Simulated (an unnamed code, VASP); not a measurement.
**Two plane-wave programs on CrCd3S4**

```
CELL_PARAMETERS angstrom
5.81000 0.00000 0.00000
0.00000 5.81000 0.00000
0.00000 0.00000 5.81000
ATOMIC_POSITIONS crystal
Cr 0.99804 0.00653 0.00976
S 0.26337 0.24785 0.25986
S 0.25187 0.73905 0.75807
S 0.75474 0.25950 0.75635
S 0.73696 0.74824 0.25418
Cd 0.00002 0.50744 0.49612
Cd 0.49538 0.99219 0.51023
Cd 0.50015 0.49286 0.99304
```

Alike in both runs: task single point; functional PBE; k mesh 3 × 3 × 3; occupations gaussian, width 0.01 eV; collinear spin.

|  | VASP | unnamed code |
| --- | --- | --- |
| version | VASP 6.6.1 | unnamed code |
| potentials or method | VASP PAW PBE potentials, release 64 (Cr_pv, S, Cd) | PAW, plane waves, scalar-relativistic |
| plane-wave cutoff (eV) | 400 | 420 |
| valence electrons in the cell | 72 | 98 |

The unnamed code gave:

| Property | Result |
| --- | --- |
| pressure (GPa) | 1.3 |
| rms of the force components (eV/Å) | 0.535 |
| net moment per atom (μB) | 0.50 |
| size of the moment on the site where the two differ most (μB) | 3.47 |

Q: What did VASP give for the same quantities?

A: Pressure (GPa): 1.2; rms of the force components (eV/Å): 0.548; net moment per atom (μB): 0.50; size of the moment on the site where the two differ most (μB): 3.66.

Site moments also hang on the region over which each program counts them. VASP's potentials hold 72 valence electrons a cell and the unnamed code's 98, so a difference there can come from the potentials and not from the codes. The unnamed code's warnings: no starting moments.

The k mesh is coarse, so the values compare programs but aren't converged.

Run times:

- unnamed code: 10 s of wall time on 4 threads of an Arm Neoverse V2, started by `dft run input.yaml --threads 4 --pin off --max-ram 9216MiB --backend cpu --events-out ev --progress --plain --runs-dir out`.

Each run was timed once on a shared host, so it is rough. A time includes anything else that the run computed. The unnamed code was a development build. These times show the scale of the cost.
